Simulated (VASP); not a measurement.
# SiSn2 (P-6m2) in VASP: single point with PBE

Aim: the single point of SiSn2 with PBE.

Program: VASP 6.6.1. These are calculated values, not measurements. Logs are shortened: lines on timing, memory, paths and dates and some standing lists are left out, and cuts for length are marked.

## Step 1: The cell of the first run

Symmetry: P-6m2, No. 187, hexagonal system. Conventional cell: a = 3.235 Å, b = 3.235 Å, c = 15.741 Å, α = 90.00°, β = 90.00°, γ = 120.00°. Si (site symmetry 3m) has 6 Sn at 3.22 Å and 6 Si at 3.24 Å within 4.2 Å. Sn (site symmetry 3m) has 3 Si at 3.22 Å and 9 Sn at 3.22 to 3.24 Å within 4.2 Å. Within 4.2 Å of Sn (site symmetry -6m2) lie 6 Si at 3.22 Å and 6 Sn at 3.24 Å. Sn (site symmetry -6m2) has 12 Sn at 3.22 to 3.24 Å within 4.2 Å.

## Step 2: Single point, PBE

Contents of INCAR:

```
ALGO = Normal ; EDIFF = 1E-6
ENCUT = 500 ; GGA = PE
GGA_COMPAT = False ; ISIF = 2
ISMEAR = 0 ; LASPH = True
LCHARG = False ; LREAL = False
LWAVE = False ; NBANDS = 41
NELM = 120 ; PREC = Accurate
SIGMA = 0.1
```

Contents of KPOINTS:

```
k-points
0
Gamma
  6 6 1
```

Contents of POSCAR:

```
SiSn2
1.0
    3.2351875500      0.0000000000      0.0000000000
   -1.6175937800      2.8017546100      0.0000000000
    0.0000000000      0.0000000000     15.7408526800
Si Sn
2 4
Direct
    0.3333333300      0.6666666700      0.6666666700
    0.3333333300      0.6666666700      0.3333333300
    0.6666666700      0.3333333300      0.8333333300
    0.6666666700      0.3333333300      0.1666666700
    0.6666666700      0.3333333300      0.5000000000
    0.3333333300      0.6666666700      0.0000000000
```

Potentials or basis: VASP PAW PBE potentials, release 64 (Si, Sn_d).

Run with:

```
$ cat potpaw_PBE.64/Si/POTCAR potpaw_PBE.64/Sn_d/POTCAR > POTCAR
$ mpirun -np 1 vasp_std > vasp.out
```

OUTCAR:

```text
EDIFF = 1E-6
   ENCUT = 500
   GGA = PE
   ISIF = 2
   ISMEAR = 0
   LASPH = True
   LREAL = False
   NELM = 120
   PREC = Accurate

 ion  position               nearest neighbor table
   1  0.333  0.667  0.667-   3 3.22   3 3.22   3 3.22   5 3.22   5 3.22   5 3.22
   2  0.333  0.667  0.333-   4 3.22   4 3.22   4 3.22   5 3.22   5 3.22   5 3.22
   3  0.667  0.333  0.833-   1 3.22   1 3.22   1 3.22   6 3.22   6 3.22   6 3.22
   4  0.667  0.333  0.167-   2 3.22   2 3.22   2 3.22   6 3.22   6 3.22   6 3.22
   5  0.667  0.333  0.500-   1 3.22   2 3.22   1 3.22   2 3.22   1 3.22   2 3.22
   6  0.333  0.667  0.000-   3 3.22   4 3.22   3 3.22   4 3.22   3 3.22   4 3.22

  LATTYP: Found a hexagonal cell.
 ALAT       =     3.2351875500
 C/A-ratio  =     4.8655147304

  Lattice vectors:

 A1 = (   3.2351875500,   0.0000000000,   0.0000000000)
 A2 = (  -1.6175937800,   2.8017546100,   0.0000000000)
 A3 = (   0.0000000000,   0.0000000000,  15.7408526800)

Analysis of symmetry for initial positions (statically):
=====================================================================
 Subroutine PRICEL returns:
 Original cell was already a primitive cell.

 Routine SETGRP: Setting up the symmetry group for a
 hexagonal supercell.

 Subroutine GETGRP returns: Found 12 space group operations
 (whereof 12 operations were pure point group operations)
 out of a pool of 24 trial point group operations.

The static configuration has the point symmetry D_3h.

Analysis of symmetry for dynamics (positions and initial velocities):
=====================================================================
 Subroutine PRICEL returns:
 Original cell was already a primitive cell.

 Routine SETGRP: Setting up the symmetry group for a
 hexagonal supercell.

 Subroutine GETGRP returns: Found 12 space group operations
 (whereof 12 operations were pure point group operations)
 out of a pool of 24 trial point group operations.

The dynamic configuration has the point symmetry D_3h.

 Subroutine INISYM returns: Found 12 space group operations
 (whereof 12 operations are pure point group operations),
 and found     1 'primitive' translations

----------------------------------------------------------------------------------------

                                     Primitive cell

  volume of cell :     142.6783

  direct lattice vectors                    reciprocal lattice vectors
     3.235187550  0.000000000  0.000000000     0.309101091  0.178459598  0.000000000
    -1.617593780  2.801754610  0.000000000     0.000000000  0.356919195  0.000000000
     0.000000000  0.000000000 15.740852680     0.000000000  0.000000000  0.063528960

  length of vectors
     3.235187550  3.235187557 15.740852680     0.356919196  0.356919195  0.063528960

  position of ions in fractional coordinates (direct lattice)
     0.333333330  0.666666670  0.666666670
     0.333333330  0.666666670  0.333333330
     0.666666670  0.333333330  0.833333330
     0.666666670  0.333333330  0.166666670
     0.666666670  0.333333330  0.500000000
     0.333333330  0.666666670  0.000000000

  ion indices of the primitive-cell ions
   primitive index   ion index
                 1           1
                 2           2
                 3           3
                 4           4
                 5           5
                 6           6

----------------------------------------------------------------------------------------

 KPOINTS: k-points

Automatic generation of k-mesh.
 Grid dimensions read from file:
 generate k-points for:    6    6    1

 Generating k-lattice:

  Cartesian coordinates                     Fractional coordinates (reciprocal lattice)
     0.051516848  0.029743266  0.000000000     0.166666667 -0.000000000  0.000000000
     0.000000000  0.059486533  0.000000000     0.000000000  0.166666667  0.000000000
     0.000000000  0.000000000  0.063528960     0.000000000  0.000000000  1.000000000

  Length of vectors
     0.059486533  0.059486533  0.063528960

  Shift w.r.t. Gamma in fractional coordinates (k-lattice)
     0.000000000  0.000000000  0.000000000

 Subroutine IBZKPT returns following result:
 ===========================================

 Found      7 irreducible k-points:

 Following reciprocal coordinates:
            Coordinates               Weight
  0.000000  0.000000  0.000000      1.000000
  0.166667  0.000000  0.000000      6.000000
  0.333333  0.000000  0.000000      6.000000
  0.500000 -0.000000  0.000000      3.000000
  0.166667  0.166667  0.000000      6.000000
  0.333333  0.166667  0.000000     12.000000
  0.333333  0.333333  0.000000      2.000000
   k-points           NKPTS =      7   k-points in BZ     NKDIM =      7   number of bands    NBANDS=     41
   number of dos      NEDOS =    301   number of ions     NIONS =      6
   total plane-waves  NPLWV =  69120
   dimension x,y,z NGX =    24 NGY =   24 NGZ =  120
   dimension x,y,z NGXF=    48 NGYF=   48 NGZF=  240
   ions per type =               2   4
   NGX,Y,Z   is equivalent  to a cutoff of  12.33, 12.33, 12.67 a.u.
   NGXF,Y,Z  is equivalent  to a cutoff of  24.67, 24.67, 25.35 a.u.
 SYSTEM =  unknown system
   PREC   = accura    normal or accurate (medium, high low for compatibility)
   ISTART =      0    job   : 0-new  1-cont  2-samecut
   ICHARG =      2    charge: 1-file 2-atom 10-const
   ISPIN  =      1    spin polarized calculation?
   LNONCOLLINEAR =      F non collinear calculations
   LSORBIT =      F    spin-orbit coupling
   LASPH  =      T    aspherical Exc in radial PAW
   ENCUT  =  500.0 eV  36.75 Ry    6.06 a.u.   5.90  5.90 28.70*2*pi/ulx,y,z
   NELM   =    120;   NELMIN=  2; NELMDL= -5     # of ELM steps
   EDIFF  = 0.1E-05   stopping-criterion for ELM
   LREAL  =      F    real-space projection
   EDIFFG = 0.1E-04   stopping-criterion for IOM
   NSW    =      0    number of steps for IOM
   IBRION =     -1    ionic relax: 0-MD 1-quasi-New 2-CG
   NFREE  =      0    steps in history (QN), initial steepest desc. (CG)
   ISIF   =      2    stress and relaxation
   ISYM   =      2    0-nonsym 1-usesym 2-fastsym
   POTIM  = 0.5000    time-step for ionic-motion
   TEBEG  =    0.0;   TEEND  =   0.0 temperature during run
   PSTRESS=    0.0 pullay stress
   NELECT =      64.0000    total number of electrons
   NUPDOWN=      -1.0000    fix difference up-down
   EMIN   =  10.00;   EMAX   =-10.00  energy-range for DOS
   EFERMI =   0.00;   METHOD = LEGACY
   ISMEAR =     0;   SIGMA  =   0.10  broadening in eV -4-tet -1-fermi 0-gaus
   EFERMI_NEDOS =   21; number of points for ismear=-14 and -15
   IALGO  =     38    algorithm
   IMIX   =      4    mixing-type and parameters
     AMIX     =   0.40;   BMIX     =  1.00
     AMIX_MAG =   1.60;   BMIX_MAG =  1.00
  volume/ion in A,a.u.               =      23.78       160.47
  Fermi-wavevector in a.u.,A,eV,Ry     =   1.253186  2.368178 21.367613  1.570475
  Thomas-Fermi vector in A             =   2.387051
   LORBIT       =      0    0 simple, 1 ext, 2 COOP (PROOUT), +10 PAW based schemes
   GGA     = PE    functional components
   LHFCALC =     F    Hartree Fock is set to
   AEXX    =    0.0000 exact exchange contribution
   IVDW    =     0    specifies the selected vdW correction
   LEPSILON=     F    determine dielectric tensor
   LRPA    =     F    only Hartree local field effects (RPA)
 non-spin polarized calculation
 Gauss-broadening in eV      SIGMA  =   0.10
  energy-cutoff  :      500.00
  volume of cell :      142.68
 maximum number of plane-waves:      3648
 NGX is ok and might be reduce to    24

 number of electron      63.9999969 magnetization

 Free energy of the ion-electron system (eV)
  ---------------------------------------------------
  ext. energy  EPLUGINS =         0.00000000
  ---------------------------------------------------
  free energy    TOTEN  =       -23.40848983 eV

  energy without entropy =      -23.36342428  energy(sigma->0) =      -23.38595705

 E-fermi :   7.9501     XC(G=0): -10.4311

 val. band max:        7.8701617920   @ k =   0.3333   0.0000   0.0000
 cond. band min:       7.9610904954   @ k =   0.3333   0.1667   0.0000
 fundamental gap:      0.0909287033
 Fermi energy:         7.9501482524

 k-point     1 :       0.0000    0.0000    0.0000
  band No.  band energies     occupation
      1     -13.5385      2.00000
      2     -13.5365      2.00000
      3     -13.5365      2.00000
      4     -13.4855      2.00000
      5     -13.4855      2.00000
      6     -13.4686      2.00000
[... 33 lines left out ...]
     40      15.9190      0.00000
     41      15.9195      0.00000

 k-point     2 :       0.1667    0.0000    0.0000
  band No.  band energies     occupation
      1     -13.5628      2.00000
      2     -13.5129      2.00000
      3     -13.5065      2.00000
      4     -13.4864      2.00000
      5     -13.4732      2.00000
      6     -13.4600      2.00000
[... 33 lines left out ...]
     40      13.9361      0.00000
     41      14.6644      0.00000

 k-point     3 :       0.3333    0.0000    0.0000
  band No.  band energies     occupation
      1     -13.6093      2.00000
      2     -13.5441      2.00000
      3     -13.5161      2.00000
      4     -13.5038      2.00000
      5     -13.4975      2.00000
      6     -13.4729      2.00000
[... 33 lines left out ...]
     40      12.7762      0.00000
     41      13.1326      0.00000

 k-point     4 :       0.5000   -0.0000    0.0000
  band No.  band energies     occupation
      1     -13.6317      2.00000
      2     -13.5612      2.00000
      3     -13.5354      2.00000
      4     -13.5278      2.00000
      5     -13.5165      2.00000
      6     -13.4875      2.00000
[... 33 lines left out ...]
     40      11.8341      0.00000
     41      12.1271      0.00000

 k-point     5 :       0.1667    0.1667    0.0000
  band No.  band energies     occupation
      1     -13.5535      2.00000
      2     -13.5266      2.00000
      3     -13.5197      2.00000
      4     -13.4704      2.00000
      5     -13.4618      2.00000
      6     -13.4536      2.00000
[... 33 lines left out ...]
     40      12.3993      0.00000
     41      13.0883      0.00000

 k-point     6 :       0.3333    0.1667    0.0000
  band No.  band energies     occupation
      1     -13.5712      2.00000
      2     -13.5447      2.00000
      3     -13.4985      2.00000
      4     -13.4969      2.00000
      5     -13.4704      2.00000
      6     -13.4594      2.00000
[... 33 lines left out ...]
     40      10.6035      0.00000
     41      10.6962      0.00000

 k-point     7 :       0.3333    0.3333    0.0000
  band No.  band energies     occupation
      1     -13.5419      2.00000
      2     -13.5117      2.00000
      3     -13.4977      2.00000
      4     -13.4601      2.00000
      5     -13.4399      2.00000
      6     -13.4016      2.00000
[... 33 lines left out ...]
     40       9.1314      0.00000
     41      11.6781      0.00000

------------------------ aborting loop because EDIFF is reached ----------------------------------------

  FORCE on cell =-STRESS in cart. coord.  units (eV):
  Direction    XX          YY          ZZ          XY          YZ          ZX
  --------------------------------------------------------------------------------------
  -------------------------------------------------------------------------------------
  Total        2.2792185      2.2792185      0.4884712     -0.0000000      0.0000000     -0.0000000
  in kB       25.5940332     25.5940333      5.4851912     -0.0000000      0.0000000     -0.0000000
  external PRESSURE =      18.8910859 kB  Pullay stress =       0.0000000 kB

 VOLUME and BASIS-vectors are now :
 -----------------------------------------------------------------------------
  energy-cutoff  :      500.00
  volume of cell :      142.68
      direct lattice vectors                 reciprocal lattice vectors
     3.235187550  0.000000000  0.000000000     0.309101091  0.178459598  0.000000000
    -1.617593780  2.801754610  0.000000000     0.000000000  0.356919195  0.000000000
     0.000000000  0.000000000 15.740852680     0.000000000  0.000000000  0.063528960

 POSITION                                       TOTAL-FORCE (eV/Angst)
 -----------------------------------------------------------------------------------
     -0.00000      1.86784     10.49390         0.000000     -0.000000      0.069650
     -0.00000      1.86784      5.24695         0.000000     -0.000000     -0.069650
      1.61759      0.93392     13.11738        -0.000000      0.000000     -0.978365
      1.61759      0.93392      2.62348        -0.000000      0.000000      0.978365
      1.61759      0.93392      7.87043        -0.000000     -0.000000      0.000000
     -0.00000      1.86784      0.00000         0.000000     -0.000000      0.000000
 -----------------------------------------------------------------------------------
    total drift:                               -0.000014      0.000008      0.000000

  FREE ENERGIE OF THE ION-ELECTRON SYSTEM (eV)
  ---------------------------------------------------
  free  energy   TOTEN  =       -23.4084898324 eV

  energy  without entropy=      -23.3634242751  energy(sigma->0) =      -23.38595705
```

Wall time 39 s (1 thread of Intel Xeon 8481C, shared host); peak memory 0.24 GiB.

Results:

* Free energy: -23.4085 eV
* Pressure: 1.9 GPa
* Largest force: 0.978 eV/Å
* Band gap on the k mesh: zero (bands 32 and 33 overlap by 7.58 eV)

Forces on the atoms (eV/Å):
```
Si   0.000  0.000  0.070
Si   0.000  0.000 -0.070
Sn   0.000  0.000 -0.978
Sn   0.000  0.000  0.978
Sn   0.000  0.000  0.000
Sn   0.000  0.000  0.000
```

Stress tensor (GPa, compression positive):
```
2.56 0.00 0.00
0.00 2.56 0.00
0.00 0.00 0.55
```

Levels at points of the mesh, in eV from the Fermi level:
```
           k point  band 29  band 30  band 31  band 32  band 33  band 34  band 35  band 36
(0.00, 0.00, 0.00)    -1.15     3.94     4.11     5.30     5.30     5.43     5.43     7.00
(0.50, 0.00, 0.00)    -3.28    -3.13    -2.04    -1.22    -0.72     1.31     2.25     2.40
```

Caveat: the k points lie up to 0.40 Å⁻¹ apart, too coarse for converged energies and pressures of a metal; spin-orbit coupling is left out, which moves the levels of the heavy elements.

The gap in the log of VASP goes by the Fermi energy; the results here count the filled bands.